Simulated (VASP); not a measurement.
# TiSi6Mo (R-3m) in VASP: single point with PBE

Aim: the single point of TiSi6Mo with PBE.

Program: VASP 6.6.1. These are calculated values, not measurements. Logs are shortened: lines on timing, memory, paths and dates and some standing lists are left out, and cuts for length are marked.

### 1 The cell of the first run

Symmetry: R-3m, No. 166, trigonal system. Conventional cell: a = 6.734 Å, b = 6.734 Å, c = 16.180 Å, α = 90.00°, β = 90.00°, γ = 120.00°. Ti (site symmetry -3m) has 6 Si at 2.38 Å within 3.1 Å. Si (site symmetry m) has 1 Mo at 2.37 Å and 1 Ti at 2.38 Å and 4 Si at 3.13 to 3.16 Å within 3.2 Å. Within 3.1 Å of Mo (site symmetry -3m) lie 6 Si at 2.37 Å.

The cell was generated, and may not be a known phase.

### 2 Single point, PBE

INCAR reads:

```
SYSTEM = TiSi6Mo
ALGO = Normal ; EDIFF = 1E-6
ENCUT = 500 ; GGA = PE
GGA_COMPAT = .False. ; ISIF = 2
ISMEAR = 0 ; LASPH = .True.
LCHARG = .False. ; LREAL = .False.
LWAVE = .False. ; NBANDS = 35
NELM = 120 ; PREC = Accurate
SIGMA = 0.2
```

KPOINTS reads:

```
k-points
0
Gamma
  3 3 3
  0 0 0
```

POSCAR reads:

```
TiSi6Mo
1.0
    3.3670491623      1.9439667402      5.3934753461
   -3.3670491623      1.9439667402      5.3934753461
    0.0000000000     -3.8879334805      5.3934753461
Ti Si Mo
1 6 1
Direct
    0.0000000000      0.0000000000      0.0000000000
    0.2496976700      0.7185479916      0.2496976700
    0.2496976700      0.2496976700      0.7185479916
    0.7185479916      0.2496976700      0.2496976700
    0.7503023300      0.2814520084      0.7503023300
    0.2814520084      0.7503023300      0.7503023300
    0.7503023300      0.7503023300      0.2814520084
    0.5000000000      0.5000000000      0.5000000000
```

Potentials or basis: VASP PAW PBE potentials, release 64 (Ti_sv, Si, Mo_sv).

Run with:

```console
> cat potpaw_PBE.64/Ti_sv/POTCAR potpaw_PBE.64/Si/POTCAR potpaw_PBE.64/Mo_sv/POTCAR > POTCAR
> mpirun -np 1 vasp_std > vasp.out
```

OUTCAR:

```text
SYSTEM = TiSi6Mo
   EDIFF = 1E-6
   ENCUT = 500
   GGA = PE
   ISIF = 2
   ISMEAR = 0
   LASPH = .True.
   LREAL = .False.
   NELM = 120
   PREC = Accurate

 ion  position               nearest neighbor table
   1  0.000  0.000  0.000-   3 2.38   7 2.38   4 2.38   5 2.38   6 2.38   2 2.38
   2  0.250  0.719  0.250-   8 2.37   1 2.38   7 3.13   6 3.13
   3  0.250  0.250  0.719-   8 2.37   1 2.38   6 3.13   5 3.13
   4  0.719  0.250  0.250-   8 2.37   1 2.38   7 3.13   5 3.13
   5  0.750  0.281  0.750-   8 2.37   1 2.38   3 3.13   4 3.13
   6  0.281  0.750  0.750-   8 2.37   1 2.38   3 3.13   2 3.13
   7  0.750  0.750  0.281-   8 2.37   1 2.38   4 3.13   2 3.13
   8  0.500  0.500  0.500-   3 2.37   7 2.37   4 2.37   5 2.37   6 2.37   2 2.37

  LATTYP: Found a trigonal (rhomboedric) cell.
 ALAT       =     6.6487294318
 COS(alpha) =     0.4870776880

  Lattice vectors:

 A1 = (   3.3670491623,   1.9439667402,   5.3934753461)
 A2 = (  -3.3670491623,   1.9439667402,   5.3934753461)
 A3 = (   0.0000000000,  -3.8879334805,   5.3934753461)

Analysis of symmetry for initial positions (statically):
=====================================================================
 Subroutine PRICEL returns:
 Original cell was already a primitive cell.

 Routine SETGRP: Setting up the symmetry group for a
 trigonal (rhombohedral) supercell.

 Subroutine GETGRP returns: Found 12 space group operations
 (whereof 12 operations were pure point group operations)
 out of a pool of 12 trial point group operations.

The static configuration has the point symmetry D_3d.

Analysis of symmetry for dynamics (positions and initial velocities):
=====================================================================
 Subroutine PRICEL returns:
 Original cell was already a primitive cell.

 Routine SETGRP: Setting up the symmetry group for a
 trigonal (rhombohedral) supercell.

 Subroutine GETGRP returns: Found 12 space group operations
 (whereof 12 operations were pure point group operations)
 out of a pool of 12 trial point group operations.

The dynamic configuration has the point symmetry D_3d.

 Subroutine INISYM returns: Found 12 space group operations
 (whereof 12 operations are pure point group operations),
 and found     1 'primitive' translations

----------------------------------------------------------------------------------------

                                     Primitive cell

  volume of cell :     211.8157

  direct lattice vectors                    reciprocal lattice vectors
     3.367049162  1.943966740  5.393475346     0.148497980  0.085735349  0.061803070
    -3.367049162  1.943966740  5.393475346    -0.148497980  0.085735349  0.061803070
     0.000000000 -3.887933481  5.393475346     0.000000000 -0.171470698  0.061803070

  length of vectors
     6.648729432  6.648729432  6.648729432     0.182268537  0.182268537  0.182268537

  position of ions in fractional coordinates (direct lattice)
     0.000000000  0.000000000  0.000000000
     0.249697670  0.718547992  0.249697670
     0.249697670  0.249697670  0.718547992
     0.718547992  0.249697670  0.249697670
     0.750302330  0.281452008  0.750302330
     0.281452008  0.750302330  0.750302330
     0.750302330  0.750302330  0.281452008
     0.500000000  0.500000000  0.500000000

  ion indices of the primitive-cell ions
   primitive index   ion index
                 1           1
                 2           2
                 3           3
                 4           4
                 5           5
                 6           6
                 7           7
                 8           8

----------------------------------------------------------------------------------------

 KPOINTS: k-points

Automatic generation of k-mesh.
 Grid dimensions read from file:
 generate k-points for:    3    3    3

 Generating k-lattice:

  Cartesian coordinates                     Fractional coordinates (reciprocal lattice)
     0.049499327  0.028578450  0.020601023     0.333333333 -0.000000000 -0.000000000
    -0.049499327  0.028578450  0.020601023    -0.000000000  0.333333333 -0.000000000
     0.000000000 -0.057156899  0.020601023     0.000000000  0.000000000  0.333333333

  Length of vectors
     0.060756179  0.060756179  0.060756179

  Shift w.r.t. Gamma in fractional coordinates (k-lattice)
     0.000000000  0.000000000  0.000000000

 Subroutine IBZKPT returns following result:
 ===========================================

 Found      6 irreducible k-points:

 Following reciprocal coordinates:
            Coordinates               Weight
  0.000000  0.000000  0.000000      1.000000
  0.333333 -0.000000 -0.000000      6.000000
  0.333333  0.333333 -0.000000      6.000000
 -0.333333  0.333333  0.000000      6.000000
  0.333333  0.333333  0.333333      2.000000
 -0.333333  0.333333  0.333333      6.000000
   k-points           NKPTS =      6   k-points in BZ     NKDIM =      6   number of bands    NBANDS=     35
   number of dos      NEDOS =    301   number of ions     NIONS =      8
   total plane-waves  NPLWV = 110592
   dimension x,y,z NGX =    48 NGY =   48 NGZ =   48
   dimension x,y,z NGXF=    96 NGYF=   96 NGZF=   96
   ions per type =               1   6   1
   NGX,Y,Z   is equivalent  to a cutoff of  12.00, 12.00, 12.00 a.u.
   NGXF,Y,Z  is equivalent  to a cutoff of  24.00, 24.00, 24.00 a.u.
 SYSTEM =  TiSi6Mo
   PREC   = accura    normal or accurate (medium, high low for compatibility)
   ISTART =      0    job   : 0-new  1-cont  2-samecut
   ICHARG =      2    charge: 1-file 2-atom 10-const
   ISPIN  =      1    spin polarized calculation?
   LNONCOLLINEAR =      F non collinear calculations
   LSORBIT =      F    spin-orbit coupling
   LASPH  =      T    aspherical Exc in radial PAW
   ENCUT  =  500.0 eV  36.75 Ry    6.06 a.u.  12.12 12.12 12.12*2*pi/ulx,y,z
   NELM   =    120;   NELMIN=  2; NELMDL= -5     # of ELM steps
   EDIFF  = 0.1E-05   stopping-criterion for ELM
   LREAL  =      F    real-space projection
   EDIFFG = 0.1E-04   stopping-criterion for IOM
   NSW    =      0    number of steps for IOM
   IBRION =     -1    ionic relax: 0-MD 1-quasi-New 2-CG
   NFREE  =      0    steps in history (QN), initial steepest desc. (CG)
   ISIF   =      2    stress and relaxation
   ISYM   =      2    0-nonsym 1-usesym 2-fastsym
   POTIM  = 0.5000    time-step for ionic-motion
   TEBEG  =    0.0;   TEEND  =   0.0 temperature during run
   PSTRESS=    0.0 pullay stress
   NELECT =      50.0000    total number of electrons
   NUPDOWN=      -1.0000    fix difference up-down
   EMIN   =  10.00;   EMAX   =-10.00  energy-range for DOS
   EFERMI =   0.00;   METHOD = LEGACY
   ISMEAR =     0;   SIGMA  =   0.20  broadening in eV -4-tet -1-fermi 0-gaus
   EFERMI_NEDOS =   21; number of points for ismear=-14 and -15
   IALGO  =     38    algorithm
   IMIX   =      4    mixing-type and parameters
     AMIX     =   0.40;   BMIX     =  1.00
     AMIX_MAG =   1.60;   BMIX_MAG =  1.00
  volume/ion in A,a.u.               =      26.48       178.68
  Fermi-wavevector in a.u.,A,eV,Ry     =   1.011763  1.911955 13.927797  1.023664
  Thomas-Fermi vector in A             =   2.144832
   LORBIT       =      0    0 simple, 1 ext, 2 COOP (PROOUT), +10 PAW based schemes
   GGA     = PE    functional components
   LHFCALC =     F    Hartree Fock is set to
   AEXX    =    0.0000 exact exchange contribution
   IVDW    =     0    specifies the selected vdW correction
   LEPSILON=     F    determine dielectric tensor
   LRPA    =     F    only Hartree local field effects (RPA)
 non-spin polarized calculation
 Gauss-broadening in eV      SIGMA  =   0.20
  energy-cutoff  :      500.00
  volume of cell :      211.82
 maximum number of plane-waves:      5401
   NGX = 25   NGY = 25   NGZ = 25

 number of electron      50.0000002 magnetization

 Free energy of the ion-electron system (eV)
  ---------------------------------------------------
  ext. energy  EPLUGINS =         0.00000000
  ---------------------------------------------------
  free energy    TOTEN  =       -46.01005389 eV

  energy without entropy =      -45.91456277  energy(sigma->0) =      -45.96230833

 E-fermi :   3.4136     XC(G=0):  -8.4300

 val. band max:        3.3752481821   @ k =   0.3333  -0.0000  -0.0000
 cond. band min:       3.5102165418   @ k =   0.0000   0.0000   0.0000
 fundamental gap:      0.1349683597
 Fermi energy:         3.4135574032

 k-point     1 :       0.0000    0.0000    0.0000
  band No.  band energies     occupation
      1     -56.6001      2.00000
      2     -51.9620      2.00000
      3     -30.9789      2.00000
      4     -30.7715      2.00000
      5     -30.7715      2.00000
      6     -28.3684      2.00000
[... 27 lines left out ...]
     34       7.0803      0.00000
     35       7.0809      0.00000

 k-point     2 :       0.3333   -0.0000   -0.0000
  band No.  band energies     occupation
      1     -56.6001      2.00000
      2     -51.9620      2.00000
      3     -30.9790      2.00000
      4     -30.7715      2.00000
      5     -30.7715      2.00000
      6     -28.3684      2.00000
[... 27 lines left out ...]
     34       6.6072      0.00000
     35       6.7902      0.00000

 k-point     3 :       0.3333    0.3333   -0.0000
  band No.  band energies     occupation
      1     -56.6001      2.00000
      2     -51.9620      2.00000
      3     -30.9790      2.00000
      4     -30.7715      2.00000
      5     -30.7715      2.00000
      6     -28.3684      2.00000
[... 27 lines left out ...]
     34       6.7011      0.00000
     35       7.0131      0.00000

 k-point     4 :      -0.3333    0.3333    0.0000
  band No.  band energies     occupation
      1     -56.6001      2.00000
      2     -51.9621      2.00000
      3     -30.9790      2.00000
      4     -30.7715      2.00000
      5     -30.7715      2.00000
      6     -28.3684      2.00000
[... 27 lines left out ...]
     34       6.9029      0.00000
     35       6.9297      0.00000

 k-point     5 :       0.3333    0.3333    0.3333
  band No.  band energies     occupation
      1     -56.6001      2.00000
      2     -51.9620      2.00000
      3     -30.9790      2.00000
      4     -30.7715      2.00000
      5     -30.7715      2.00000
      6     -28.3684      2.00000
[... 27 lines left out ...]
     34       6.5494      0.00000
     35       6.5494      0.00000

 k-point     6 :      -0.3333    0.3333    0.3333
  band No.  band energies     occupation
      1     -56.6001      2.00000
      2     -51.9620      2.00000
      3     -30.9790      2.00000
      4     -30.7715      2.00000
      5     -30.7715      2.00000
      6     -28.3684      2.00000
[... 27 lines left out ...]
     34       6.8383      0.00000
     35       7.0894      0.00000

------------------------ aborting loop because EDIFF is reached ----------------------------------------

  FORCE on cell =-STRESS in cart. coord.  units (eV):
  Direction    XX          YY          ZZ          XY          YZ          ZX
  --------------------------------------------------------------------------------------
  -------------------------------------------------------------------------------------
  Total        0.4244067      0.4244067      0.3119853      0.0000000     -0.0000000      0.0000000
  in kB        3.2102184      3.2102184      2.3598611      0.0000000     -0.0000000      0.0000000
  external PRESSURE =       2.9267660 kB  Pullay stress =       0.0000000 kB

 VOLUME and BASIS-vectors are now :
 -----------------------------------------------------------------------------
  energy-cutoff  :      500.00
  volume of cell :      211.82
      direct lattice vectors                 reciprocal lattice vectors
     3.367049162  1.943966740  5.393475346     0.148497980  0.085735349  0.061803070
    -3.367049162  1.943966740  5.393475346    -0.148497980  0.085735349  0.061803070
     0.000000000 -3.887933481  5.393475346     0.000000000 -0.171470698  0.061803070

 POSITION                                       TOTAL-FORCE (eV/Angst)
 -----------------------------------------------------------------------------------
      0.00000      0.00000      0.00000        -0.000000      0.000000     -0.000000
     -1.57864      0.91143      6.56895        -0.038654      0.022317     -0.046894
      0.00000     -1.82286      6.56895        -0.000000     -0.044633     -0.046894
      1.57864      0.91143      6.56895         0.038654      0.022317     -0.046894
      1.57864     -0.91143      9.61148         0.038654     -0.022317      0.046894
     -1.57864     -0.91143      9.61148        -0.038654     -0.022317      0.046894
      0.00000      1.82286      9.61148        -0.000000      0.044633      0.046894
      0.00000     -0.00000      8.09021        -0.000000      0.000000     -0.000000
 -----------------------------------------------------------------------------------
    total drift:                                0.000000      0.000000     -0.000000

  FREE ENERGIE OF THE ION-ELECTRON SYSTEM (eV)
  ---------------------------------------------------
  free  energy   TOTEN  =       -46.0100538938 eV

  energy  without entropy=      -45.9145627740  energy(sigma->0) =      -45.96230833
```

It took 62 s on 1 thread of Intel Xeon 8481C, shared host; peak memory 0.35 GiB.

What came out:

```
Free energy            : -46.0101 eV
Pressure               : 0.3 GPa
Largest force          : 0.065 eV/Å
Band gap on the k mesh : zero (bands 25 and 26 overlap by 0.14 eV)
```

Forces in eV/Å, atoms in the order of the input:
```
Ti   0.000  0.000  0.000
Si  -0.039  0.022 -0.047
Si   0.000 -0.045 -0.047
Si   0.039  0.022 -0.047
Si   0.039 -0.022  0.047
Si  -0.039 -0.022  0.047
Si   0.000  0.045  0.047
Mo   0.000  0.000  0.000
```

Stress tensor (GPa, compression positive):
```
0.32 0.00 0.00
0.00 0.32 0.00
0.00 0.00 0.24
```

Caveat: the k points lie up to 0.38 Å⁻¹ apart.

The gap in the log of VASP goes by the Fermi energy; the results here count the filled bands.